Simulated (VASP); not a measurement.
# Ta (Fm-3m) in VASP: settings compared

Ta is run at these levels: PBE, LDA; tasks: electric field gradients.

All numbers are computed with VASP 6.6.1; they aren't measurements. Logs are shortened: lines on timing, memory, paths and dates and some standing lists are left out, and cuts for length are marked.

### Step 1. The cell of the first run

It takes space group Fm-3m (No. 225, cubic). The conventional cell has a = 4.137 Å, b = 4.137 Å, c = 4.137 Å, α = 90.00°, β = 90.00°, γ = 90.00°. Within 3.9 Å of Ta (site symmetry m-3m) lie 12 Ta at 2.93 Å.

This isn't the form of Ta at room conditions, which is bcc.

### Step 2. Electric field gradients, PBE

File INCAR:

```
PREC = Accurate ; ENCUT = 400
EDIFF = 1E-8 ; ISMEAR = 1
SIGMA = 0.025 ; LREAL = F
LASPH = T ; NELM = 120
ALGO = Normal ; ISIF = 2
LWAVE = F ; LCHARG = F
GGA = PE ; LEFG = T
NBANDS = 12 ; GGA_COMPAT = F
```

File KPOINTS:

```
Automatic mesh
0
Gamma
  14 14 14
```

File POSCAR:

```
Ta
1.0
    0.0000000000      2.0685896790      2.0685896790
    2.0685896790      0.0000000000      2.0685896790
    2.0685896790      2.0685896790      0.0000000000
Ta
1
Direct
    0.0000000000      0.0000000000      0.0000000000
```

Potentials or basis: VASP PAW PBE potentials, release 64 (Ta_pv).

The run is started by

```
$ cat potpaw_PBE.64/Ta_pv/POTCAR > POTCAR
$ mpirun -np 1 vasp_std > vasp.out
```

OUTCAR:

```text
PREC = Accurate
   ENCUT = 400
   EDIFF = 1E-8
   ISMEAR = 1
   LREAL = F
   LASPH = T
   NELM = 120
   ISIF = 2
   GGA = PE

 ion  position               nearest neighbor table
   1  0.000  0.000  0.000-

  LATTYP: Found a face centered cubic cell.
 ALAT       =     4.1371793580

  Lattice vectors:

 A1 = (   0.0000000000,   2.0685896790,   2.0685896790)
 A2 = (   2.0685896790,   0.0000000000,   2.0685896790)
 A3 = (   2.0685896790,   2.0685896790,   0.0000000000)

Analysis of symmetry for initial positions (statically):
=====================================================================
 Subroutine PRICEL returns:
 Original cell was already a primitive cell.

 Routine SETGRP: Setting up the symmetry group for a
 face centered cubic supercell.

 Subroutine GETGRP returns: Found 48 space group operations
 (whereof 48 operations were pure point group operations)
 out of a pool of 48 trial point group operations.

The static configuration has the point symmetry O_h .

Analysis of symmetry for dynamics (positions and initial velocities):
=====================================================================
 Subroutine PRICEL returns:
 Original cell was already a primitive cell.

 Routine SETGRP: Setting up the symmetry group for a
 face centered cubic supercell.

 Subroutine GETGRP returns: Found 48 space group operations
 (whereof 48 operations were pure point group operations)
 out of a pool of 48 trial point group operations.

The dynamic configuration has the point symmetry O_h .

 Subroutine INISYM returns: Found 48 space group operations
 (whereof 48 operations are pure point group operations),
 and found     1 'primitive' translations

----------------------------------------------------------------------------------------

                                     Primitive cell

  volume of cell :      17.7033

  direct lattice vectors                    reciprocal lattice vectors
     0.000000000  2.068589679  2.068589679    -0.241710575  0.241710575  0.241710575
     2.068589679  0.000000000  2.068589679     0.241710575 -0.241710575  0.241710575
     2.068589679  2.068589679  0.000000000     0.241710575  0.241710575 -0.241710575

  length of vectors
     2.925427579  2.925427579  2.925427579     0.418654996  0.418654996  0.418654996

  position of ions in fractional coordinates (direct lattice)
     0.000000000  0.000000000  0.000000000

  ion indices of the primitive-cell ions
   primitive index   ion index
                 1           1

----------------------------------------------------------------------------------------

 KPOINTS: Automatic mesh

Automatic generation of k-mesh.
 Grid dimensions read from file:
 generate k-points for:   14   14   14

 Generating k-lattice:

  Cartesian coordinates                     Fractional coordinates (reciprocal lattice)
    -0.017265041  0.017265041  0.017265041     0.071428571  0.000000000  0.000000000
     0.017265041 -0.017265041  0.017265041     0.000000000  0.071428571  0.000000000
     0.017265041  0.017265041 -0.017265041     0.000000000  0.000000000  0.071428571

  Length of vectors
     0.029903928  0.029903928  0.029903928

  Shift w.r.t. Gamma in fractional coordinates (k-lattice)
     0.000000000  0.000000000  0.000000000

 Subroutine IBZKPT returns following result:
 ===========================================

 Found    104 irreducible k-points:

 Following reciprocal coordinates:
            Coordinates               Weight
  0.000000  0.000000  0.000000      1.000000
  0.071429  0.000000  0.000000      8.000000
  0.142857  0.000000  0.000000      8.000000
  0.214286  0.000000  0.000000      8.000000
  0.285714  0.000000  0.000000      8.000000
  0.357143  0.000000  0.000000      8.000000
[... 16 lines left out ...]
  0.214286  0.142857  0.000000     24.000000
  0.285714  0.142857  0.000000     24.000000
 [... further k-points ...]
   k-points           NKPTS =    104   k-points in BZ     NKDIM =    104   number of bands    NBANDS=     12
   number of dos      NEDOS =    301   number of ions     NIONS =      1
   total plane-waves  NPLWV =   8000
   dimension x,y,z NGX =    20 NGY =   20 NGZ =   20
   dimension x,y,z NGXF=    40 NGYF=   40 NGZF=   40
   ions per type =               1
   NGX,Y,Z   is equivalent  to a cutoff of  11.37, 11.37, 11.37 a.u.
   NGXF,Y,Z  is equivalent  to a cutoff of  22.73, 22.73, 22.73 a.u.
 SYSTEM =  unknown system
   PREC   = accura    normal or accurate (medium, high low for compatibility)
   ISTART =      0    job   : 0-new  1-cont  2-samecut
   ICHARG =      2    charge: 1-file 2-atom 10-const
   ISPIN  =      1    spin polarized calculation?
   LNONCOLLINEAR =      F non collinear calculations
   LSORBIT =      F    spin-orbit coupling
   LASPH  =      T    aspherical Exc in radial PAW
   ENCUT  =  400.0 eV  29.40 Ry    5.42 a.u.   4.77  4.77  4.77*2*pi/ulx,y,z
   NELM   =    120;   NELMIN=  2; NELMDL= -5     # of ELM steps
   EDIFF  = 0.1E-07   stopping-criterion for ELM
   LREAL  =      F    real-space projection
   EDIFFG = 0.1E-06   stopping-criterion for IOM
   NSW    =      0    number of steps for IOM
   IBRION =     -1    ionic relax: 0-MD 1-quasi-New 2-CG
   NFREE  =      0    steps in history (QN), initial steepest desc. (CG)
   ISIF   =      2    stress and relaxation
   ISYM   =      2    0-nonsym 1-usesym 2-fastsym
   POTIM  = 0.5000    time-step for ionic-motion
   TEBEG  =    0.0;   TEEND  =   0.0 temperature during run
   PSTRESS=    0.0 pullay stress
   NELECT =      11.0000    total number of electrons
   NUPDOWN=      -1.0000    fix difference up-down
   EMIN   =  10.00;   EMAX   =-10.00  energy-range for DOS
   EFERMI =   0.00;   METHOD = LEGACY
   ISMEAR =     1;   SIGMA  =   0.03  broadening in eV -4-tet -1-fermi 0-gaus
   EFERMI_NEDOS =   21; number of points for ismear=-14 and -15
   IALGO  =     38    algorithm
   IMIX   =      4    mixing-type and parameters
     AMIX     =   0.40;   BMIX     =  1.00
     AMIX_MAG =   1.60;   BMIX_MAG =  1.00
  volume/ion in A,a.u.               =      17.70       119.47
  Fermi-wavevector in a.u.,A,eV,Ry     =   1.396973  2.639896 26.552230  1.951534
  Thomas-Fermi vector in A             =   2.520275
   LORBIT       =      0    0 simple, 1 ext, 2 COOP (PROOUT), +10 PAW based schemes
   GGA     = PE    functional components
   LHFCALC =     F    Hartree Fock is set to
   AEXX    =    0.0000 exact exchange contribution
   IVDW    =     0    specifies the selected vdW correction
   LEPSILON=     F    determine dielectric tensor
   LRPA    =     F    only Hartree local field effects (RPA)
 non-spin polarized calculation
 Methfessel and Paxton  Order N= 1 SIGMA  =   0.03
  energy-cutoff  :      400.00
  volume of cell :       17.70
 maximum number of plane-waves:       332
   NGX =  9   NGY =  9   NGZ =  9

 number of electron      10.9999995 magnetization

 Free energy of the ion-electron system (eV)
  ---------------------------------------------------
  ext. energy  EPLUGINS =         0.00000000
  ---------------------------------------------------
  free energy    TOTEN  =       -11.52788433 eV

  energy without entropy =      -11.52765500  energy(sigma->0) =      -11.52780788

 E-fermi :   6.0267     XC(G=0): -12.7095

 val. band max:        6.0257129073   @ k =  -0.3571   0.4286   0.1429
 cond. band min:       6.0272581038   @ k =  -0.4286   0.2143   0.0714
 fundamental gap:      0.0015451965
 Fermi energy:         6.0267464031

 k-point     1 :       0.0000    0.0000    0.0000
  band No.  band energies     occupation
      1     -27.3873      2.00000
      2     -27.3873      2.00000
      3     -27.3873      2.00000
      4      -2.3575      2.00000
      5       6.4439     -0.00000
      6       6.4439     -0.00000
      7       6.4439     -0.00000
      8       9.6921      0.00000
      9       9.6921      0.00000
     10      18.6525      0.00000
     11      20.3498      0.00000
     12      23.7978      0.00000

 k-point     2 :       0.0714    0.0000    0.0000
  band No.  band energies     occupation
      1     -27.4538      2.00000
      2     -27.3956      2.00000
      3     -27.3956      2.00000
      4      -2.1376      2.00000
      5       6.2531     -0.00000
      6       6.5479      0.00000
      7       6.5479      0.00000
      8       9.5863      0.00000
      9       9.5863      0.00000
     10      19.1132      0.00000
     11      20.3494      0.00000
     12      22.7693      0.00000

 k-point     3 :       0.1429    0.0000    0.0000
  band No.  band energies     occupation
      1     -27.6366      2.00000
      2     -27.4185      2.00000
      3     -27.4185      2.00000
      4      -1.5181      2.00000
      5       5.8061      2.00000
      6       6.7871      0.00000
      7       6.7871      0.00000
      8       9.4002      0.00000
      9       9.4002      0.00000
     10      20.1094      0.00000
     11      20.3498      0.00000
     12      21.4366      0.00000

 k-point     4 :       0.2143    0.0000    0.0000
  band No.  band energies     occupation
      1     -27.8928      2.00000
      2     -27.4515      2.00000
      3     -27.4515      2.00000
      4      -0.6303      2.00000
      5       5.3761      2.00000
      6       6.9202      0.00000
      7       6.9202      0.00000
      8       9.4868      0.00000
      9       9.4868      0.00000
     10      19.3884      0.00000
     11      20.3523      0.00000
     12      22.3584      0.00000

 k-point     5 :       0.2857    0.0000    0.0000
  band No.  band energies     occupation
      1     -28.1669      2.00000
      2     -27.4877      2.00000
      3     -27.4877      2.00000
      4       0.2731      2.00000
      5       5.2697      2.00000
      6       6.7670      0.00000
      7       6.7670      0.00000
      8      10.0929      0.00000
      9      10.0929      0.00000
     10      18.2776      0.00000
     11      20.3504      0.00000
     12      22.8388      0.00000
[... 228 lines left out ...]
      1     -27.5448      2.00000
      2     -27.4333      2.00000
      3     -27.3982      2.00000
      4      -1.7830      2.00000
      5       5.9517      2.00018
      6       6.7020      0.00000
      7       6.7338      0.00000
      8       9.1957      0.00000
      9       9.6983      0.00000
     10      19.8228      0.00000
     11      20.3490      0.00000
     12      22.0313      0.00000

 k-point    22 :       0.1429    0.1429    0.0000
  band No.  band energies     occupation
      1     -27.6302      2.00000
      2     -27.4729      2.00000
      3     -27.4729      2.00000
      4      -1.2353      2.00000
      5       5.3567      2.00000
      6       7.1493      0.00000
      7       7.1493      0.00000
      8       8.2852      0.00000
      9      10.0937      0.00000
     10      20.3490      0.00000
     11      20.9472      0.00000
     12      22.5425      0.00000

 k-point    23 :       0.2143    0.1429    0.0000
  band No.  band energies     occupation
      1     -27.7964      2.00000
      2     -27.5149      2.00000
      3     -27.5050      2.00000
      4      -0.5552      2.00000
      5       4.9128      2.00000
      6       7.1807      0.00000
      7       7.4799      0.00000
      8       8.1353      0.00000
      9      10.3061      0.00000
     10      20.3481      0.00000
     11      21.6292      0.00000
     12      22.3510      0.00000

 k-point    24 :       0.2857    0.1429    0.0000
  band No.  band energies     occupation
      1     -28.0215      2.00000
      2     -27.5561      2.00000
      3     -27.5439      2.00000
      4       0.3306      2.00000
      5       4.5919      2.00000
      6       6.5718      0.00000
      7       7.5949      0.00000
      8       8.9557      0.00000
      9      10.7553      0.00000
     10      20.3157      0.00000
     11      20.4688      0.00000
     12      23.6259      0.00000

 [... further k-points ...]
[... 5 lines left out ...]
  --------------------------------------------------------------------------------------
  -------------------------------------------------------------------------------------
  Total        1.4592909      1.4592909      1.4592909      0.0000000     -0.0000000      0.0000000
  in kB      132.0685495    132.0685495    132.0685495      0.0000000     -0.0000000      0.0000000
  external PRESSURE =     132.0685495 kB  Pullay stress =       0.0000000 kB

 VOLUME and BASIS-vectors are now :
 -----------------------------------------------------------------------------
  energy-cutoff  :      400.00
  volume of cell :       17.70
      direct lattice vectors                 reciprocal lattice vectors
     0.000000000  2.068589679  2.068589679    -0.241710575  0.241710575  0.241710575
     2.068589679  0.000000000  2.068589679     0.241710575 -0.241710575  0.241710575
     2.068589679  2.068589679  0.000000000     0.241710575  0.241710575 -0.241710575

 POSITION                                       TOTAL-FORCE (eV/Angst)
 -----------------------------------------------------------------------------------
      0.00000      0.00000      0.00000         0.000000      0.000000      0.000000
 -----------------------------------------------------------------------------------
    total drift:                                0.000000      0.000000     -0.000000

  FREE ENERGIE OF THE ION-ELECTRON SYSTEM (eV)
  ---------------------------------------------------
  free  energy   TOTEN  =       -11.5278843267 eV

  energy  without entropy=      -11.5276549995  energy(sigma->0) =      -11.52780788

 Electric field gradients (V/A^2)
---------------------------------------------------------------------
 ion       V_xx      V_yy      V_zz      V_xy      V_xz      V_yz
---------------------------------------------------------------------
   1       0.000     0.000    -0.000    -0.000    -0.000    -0.000
---------------------------------------------------------------------

 Electric field gradients after diagonalization (V/A^2)
 (convention: |V_zz| > |V_xx| > |V_yy|)
----------------------------------------------------------------------
 ion       V_xx      V_yy      V_zz     asymmetry (V_yy - V_xx)/ V_zz
----------------------------------------------------------------------
   1       0.000     0.000    -0.001       0.000
----------------------------------------------------------------------

           NMR quadrupolar parameters

 Cq : quadrupolar parameter    Cq=e*Q*V_zz/h
 eta: asymmetry parameters     (V_yy - V_xx)/ V_zz
 Q  : nuclear electric quadrupole moment in mb (millibarn)
----------------------------------------------------------------------
 ion       Cq(MHz)       eta       Q (mb)
----------------------------------------------------------------------
   1      -0.000       0.000       1.000
----------------------------------------------------------------------
```

Wall time 16 s (1 thread of Intel Xeon 8481C, shared host); peak memory 0.13 GiB.

Results:

```
Free energy                             : -11.5279 eV
Pressure                                : 13.2 GPa
Band gap on the k mesh                  : zero (an odd number of electrons rules out a gap without spin polarisation)
Largest electric field gradient by atom : under 0.05 V/Å² on every atom
```

Caveat: the cell stands under pressure; spin-orbit coupling is left out, which moves the levels of the heavy elements.

### Step 3. Electric field gradients, PBE

This run uses another cell than the first one, of 18.82 Å³/atom.

File INCAR:

```
PREC     = Accurate       # precision mode
ENCUT    = 400            # plane-wave cutoff, eV
EDIFF    = 1E-8           # SCF threshold, eV
ISMEAR   = -1             # smearing method
SIGMA    = 0.05           # smearing width, eV
LREAL    = F              # projectors in reciprocal space
LASPH    = T              # aspherical terms in the spheres
NELM     = 120            # most SCF steps
ALGO     = Normal         # electronic algorithm
ISIF     = 2              # what is computed and relaxed
LWAVE    = F              # write WAVECAR
LCHARG   = F              # write CHGCAR
GGA      = PE             # functional
LEFG     = T            
NBANDS   = 12             # bands
GGA_COMPAT= F
```

KPOINTS is that of step 2.

File POSCAR:

```
Ta
1.0
    0.0000000000      2.1113233634      2.1113233634
    2.1113233634      0.0000000000      2.1113233634
    2.1113233634      2.1113233634      0.0000000000
Ta
1
Direct
    0.0000000000      0.0000000000      0.0000000000
```

Potentials or basis: VASP PAW PBE potentials, release 64 (Ta_pv).

The run is started by

```
$ cat potpaw_PBE.64/Ta_pv/POTCAR > POTCAR
$ mpirun -np 1 vasp_std > vasp.out
```

OUTCAR:

```text
PREC = Accurate
   ENCUT = 400
   EDIFF = 1E-8
   ISMEAR = -1
   LREAL = F
   LASPH = T
   NELM = 120
   ISIF = 2
   GGA = PE

 ion  position               nearest neighbor table
   1  0.000  0.000  0.000-

  LATTYP: Found a face centered cubic cell.
 ALAT       =     4.2226467268

  Lattice vectors:

 A1 = (   0.0000000000,   2.1113233634,   2.1113233634)
 A2 = (   2.1113233634,   0.0000000000,   2.1113233634)
[... 565 lines left out ...]
    total drift:                               -0.000000     -0.000000     -0.000000

  FREE ENERGIE OF THE ION-ELECTRON SYSTEM (eV)
  ---------------------------------------------------
  free  energy   TOTEN  =       -11.5773324448 eV

  energy  without entropy=      -11.5675402761  energy(sigma->0) =      -11.57243636

 Electric field gradients (V/A^2)
---------------------------------------------------------------------
 ion       V_xx      V_yy      V_zz      V_xy      V_xz      V_yz
---------------------------------------------------------------------
   1      -0.000    -0.000     0.000    -0.001    -0.001    -0.001
---------------------------------------------------------------------

 Electric field gradients after diagonalization (V/A^2)
 (convention: |V_zz| > |V_xx| > |V_yy|)
----------------------------------------------------------------------
 ion       V_xx      V_yy      V_zz     asymmetry (V_yy - V_xx)/ V_zz
----------------------------------------------------------------------
   1       0.001     0.001    -0.001       0.000
----------------------------------------------------------------------

           NMR quadrupolar parameters

 Cq : quadrupolar parameter    Cq=e*Q*V_zz/h
 eta: asymmetry parameters     (V_yy - V_xx)/ V_zz
 Q  : nuclear electric quadrupole moment in mb (millibarn)
----------------------------------------------------------------------
 ion       Cq(MHz)       eta       Q (mb)
----------------------------------------------------------------------
   1      -0.000       0.000       1.000
----------------------------------------------------------------------
```

OSZICAR:

```text
N       E                     dE             d eps       ncg     rms          rms(c)
DAV:   1     0.511666132407E+02    0.51167E+02   -0.53224E+03  2504   0.718E+02
DAV:   2    -0.112926993271E+02   -0.62459E+02   -0.60890E+02  2740   0.214E+02
DAV:   3    -0.120831502704E+02   -0.79045E+00   -0.78244E+00  3040   0.239E+01
DAV:   4    -0.120853530730E+02   -0.22028E-02   -0.22026E-02  2792   0.137E+00
DAV:   5    -0.120853619490E+02   -0.88759E-05   -0.88756E-05  3072   0.791E-02    0.123E+01
DAV:   6    -0.116963795769E+02    0.38898E+00   -0.30607E-01  2940   0.605E+00    0.592E+00
DAV:   7    -0.115782276777E+02    0.11815E+00   -0.35936E-01  2908   0.556E+00    0.377E-01
DAV:   8    -0.115774787966E+02    0.74888E-03   -0.14417E-02  2820   0.924E-01    0.227E-01
DAV:   9    -0.115773386844E+02    0.14011E-03   -0.35680E-04  2864   0.190E-01    0.249E-02
DAV:  10    -0.115773327264E+02    0.59579E-05   -0.97582E-06  2804   0.307E-02    0.665E-03
DAV:  11    -0.115773325592E+02    0.16722E-06   -0.60648E-07  2868   0.804E-03    0.582E-04
DAV:  12    -0.115773324497E+02    0.10948E-06   -0.73261E-09  2060   0.801E-04    0.151E-04
DAV:  13    -0.115773324448E+02    0.48963E-08   -0.98342E-10  1504   0.320E-04
   1 F= -.11577332E+02 E0= -.11572436E+02  d E =-.979217E-02
```

Wall time 16 s (1 thread of AMD EPYC (Zen 4), shared host); peak memory 0.1 GiB.

Results:

```yaml
Free_energy: -11.5773 eV
Pressure: 0.0 GPa
Band_gap_on_the_k_mesh: zero (an odd number of electrons rules out a gap without spin polarisation)
Largest_electric_field_gradient_by_atom: under 0.05 V/Å² on every atom
```

Caveat: spin-orbit coupling is left out, which moves the levels of the heavy elements.

[end of part 1 of 2]

The gap in the log of VASP goes by the Fermi energy; the results here count the filled bands.